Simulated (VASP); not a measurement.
Runs of VASP 6.6.1 on Ru. The structure is that of space group Fm-3m (No. 225), or close to it. The cells are those of the table. This isn't the form of Ru at room conditions, which is hcp.

```tsv
level	cell	k mesh	grid for exact exchange (PRECFOCK)	share of exact exchange	screening parameter	gap on the mesh (eV)	pressure (GPa)
HSE06	a = 2.620 Å, angles 60.0°, 1 atom	6 × 6 × 6	Normal	0.25	0.2079 1/Å	none	20.1
HSE06	a = 2.676 Å, angles 60.0°, 1 atom	6 × 6 × 6	Normal	0.25	0.2079 1/Å	none	(a)
PBE	a = 2.694 Å, angles 60.0°, 1 atom	12 × 12 × 12	-	-	-	none	0.1
HSE06	a = 2.648 Å, angles 60.0°, 1 atom	6 × 6 × 6	Normal	0.25	0.2079 1/Å	none	6.8
```

Alike in all rows: task single point; potentials or basis VASP PAW PBE potentials, release 64 (Ru_pv); no spin polarisation; cutoff (eV) 520; smearing fermi-dirac 0.1 eV.

Fill in the values left out.

(a) -4.3.

Caveats: some runs use coarse meshes; the PAW data sets were made with another functional, which shifts forces and pressure a little (at least some runs); an empty level that is flat over the whole mesh can mark a ghost state of the potentials, or a narrow d or f band (at least some runs).

A k mesh can miss the band edges, and the runs leave out spin-orbit coupling on Ru.

A gap of «none» marks levels without a gap at the run's occupations.

Wall times: PBE single point, 8.2 s; HSE06 single point (3 runs), 12 min each. They ran on one MPI rank of Intel Xeon Platinum 8488C (Sapphire Rapids). Launch command: `mpirun -np 1 vasp_std > vasp.out`. Each time covers all that its run computed. The machines were shared with other jobs.
